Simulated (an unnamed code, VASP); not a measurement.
**AlH7: VASP beside the unnamed code**

```
CELL_PARAMETERS angstrom
4.25786 0.00000 0.00000
0.00000 4.25786 0.00000
0.00000 0.00000 4.25786
ATOMIC_POSITIONS crystal
Al 0.50000 0.50000 0.50000
H 0.11291 0.50000 0.50000
H 0.88709 0.50000 0.50000
H 0.50000 0.11291 0.50000
H 0.50000 0.88709 0.50000
H 0.50000 0.50000 0.11291
H 0.50000 0.50000 0.88709
H 0.00000 0.00000 0.00000
```

Alike in both runs: task relaxation of cell and atoms; functional PBE; k mesh 4 × 4 × 4; occupations gaussian, width 0.2 eV; no spin polarisation.

|  | VASP | unnamed code |
| --- | --- | --- |
| version | VASP 6.6.1 | unnamed code |
| potentials or method | VASP PAW PBE potentials, release 64 (Al, H) | scalar-relativistic, plane waves, PAW |
| plane-wave cutoff (eV) | 500 | 420 |
| valence electrons in the cell | 10 | 10 |

|  | VASP | unnamed code | unnamed code less VASP |
| --- | --- | --- | --- |
| gap on the k mesh at the Fermi level, each at its own relaxed structure (eV) | none | none | - |
| relaxed volume (Å³/atom) | 13.19 | 13.84 | +0.652 |
| relaxed length of the cell vector where the two differ most in proportion (Å) | 4.725 | 4.802 | +0.0766 |

A gap of «none» marks a metal or a gap that the smearing closes.

The k mesh is coarse, so the values compare programs but aren't converged. Noted on VASP's run: the volume moved by over 15 %.

Time and hardware:

- unnamed code: 5.8 s of wall time on 1 thread of an Arm Neoverse V2, started by `dft run input.yaml --threads 1 --pin off --max-ram 2560MiB --backend cpu --events-out ev --progress --plain --runs-dir out`.

Each time is that of a single run on a host shared with other jobs, which can slow it. The unnamed code's time covers its whole relaxation, of 7 steps. The unnamed code was a development build. These times show the scale of the cost.
